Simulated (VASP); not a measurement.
Runs of VASP 6.6.1 on SrCl2. The structure is that of space group I4/mmm (No. 139), or close to it. The cells are those of the table. 

| cell | gap on the mesh (eV) | pressure (GPa) |
| --- | --- | --- |
| a = 4.955, b = 4.904, c = 5.077 Å, angles 59.5, 58.5, 62.0°, 3 atoms | (b) | 0.2 |
| a = 4.966, b = 4.915, c = 5.052 Å, angles 59.8, 58.8, 61.5°, 3 atoms | 4.99 | 0.2 |
| a = 5.040, b = 4.890, c = 5.004 Å, angles 61.2, 58.3, 60.5°, 3 atoms | 4.99 | 0.2 |
| a = 5.018, b = 4.865, c = 5.054 Å, angles 60.7, 57.8, 61.5°, 3 atoms | 4.90 | 0.2 |
| a = 5.044, b = 4.840, c = 5.056 Å, angles 61.2, 57.3, 61.5°, 3 atoms | 4.83 | 0.2 |
| a = 5.114, b = 4.919, c = 4.906 Å, angles 62.7, 58.8, 58.5°, 3 atoms | 4.72 | (a) |
| a = 5.102, b = 4.957, c = 4.880 Å, angles 62.5, 59.5, 58.0°, 3 atoms | 4.75 | 0.2 |

Alike in all rows: task single point; level PBE; potentials or basis VASP PAW PBE potentials, release 64 (Sr_sv, Cl); no spin polarisation; k mesh 6 × 6 × 6; cutoff (eV) 520; smearing gaussian 0.05 eV.

Estimate the missing entries.

(a) 0.3; (b) 4.88.

A k mesh can miss the band edges, and the runs leave out spin-orbit coupling on Sr.

Cost: 7 timed runs behind this (PBE single point; inputs of 3 atoms) took 68 s to 2.7 min of wall time each (median 2.2 min), on one MPI rank of virtual AMD Turin. Launch command: `mpirun -np 1 vasp_std > vasp.out`. The hosts were shared with other jobs.
